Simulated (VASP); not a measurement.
Input of a VASP 6.6.1 run:

File INCAR:

```
  PREC = Accurate
  ENCUT = 520
  EDIFF = 1E-6
  ISMEAR = -1
  SIGMA = 0.05
  LREAL = Auto
  LASPH = True
  NELM = 100
  ALGO = Normal
  ISIF = 2
  LWAVE = False
  LCHARG = False
  GGA = PE
  IVDW = 12
  NBANDS = 78
```

File KPOINTS:

```
Automatic mesh
0
Gamma
  4 4 2
  0.5 0.5 0.5
```

The input POSCAR:

```
CNO
1.0
    0.0000000000     -4.0699426948     -3.7421829690
    0.0000000000      4.0699426948     -3.7421829690
   11.5004647361      0.0000000000      0.0000000000
C N O
8 8 8
Direct
    0.6840677655      0.4531043170      0.8744951818
    0.2179918039      0.9945680943      0.8922329867
    0.8331070231      0.6050003716      0.3883209159
    0.2644064253      0.0636235000      0.3743271336
    0.3282413685      0.5321484164      0.1111307264
    0.8210353278      0.0307242003      0.1183673905
    0.1883670333      0.3993014528      0.6223133729
    0.7234781990      0.9731232373      0.6119382270
    0.0579042288      0.9244702383      0.9617713070
    0.5189431446      0.4100841180      0.9412950910
    0.8153869548      0.6819823738      0.4872796125
    0.2824979810      0.2058298253      0.4593303072
    0.9667509414      0.0655566802      0.0427260125
    0.4701928491      0.5520038290      0.0309490971
    0.1173098990      0.2552256001      0.5425036416
    0.6757156598      0.8549636382      0.5236504035
    0.8351599440      0.4715327112      0.8020832385
    0.3598986982      0.0113340853      0.8148696783
    0.8166135146      0.5209132823      0.2973105069
    0.2498517377      0.9175171580      0.3043896121
    0.1829970097      0.5413497212      0.1870807006
    0.6651938107      1.0632045743      0.1850188709
    0.2725753595      0.5267607566      0.6920322946
    0.7190010236      0.0927000678      0.6936652721
```

Potentials or basis: VASP PAW PBE potentials, release 64 (C, N, O).

Run with:

```bash
$ cat potpaw_PBE.64/C/POTCAR potpaw_PBE.64/N/POTCAR potpaw_PBE.64/O/POTCAR > POTCAR
$ mpirun -np 1 vasp_std > vasp.out
```

(1) Predict the dispersion energy per atom.

(2) What does it give for the largest force?

(3) Predict the pressure.

Answers

(1) -0.079 eV.

(2) 7.700 eV/Å.

(3) 5.4 GPa.

Caveat: the cell stands under pressure; the atoms stand as in a frame of molecular dynamics; forces of over 1 eV/Å act on the atoms, so gaps and moduli don't describe the material at rest.

Timing: the PBE+D3(BJ) single point behind this (24 atoms in its input) took 19 min (wall time) on one MPI rank of AMD EPYC (Zen 3). The host was shared with other jobs, which can slow a run.
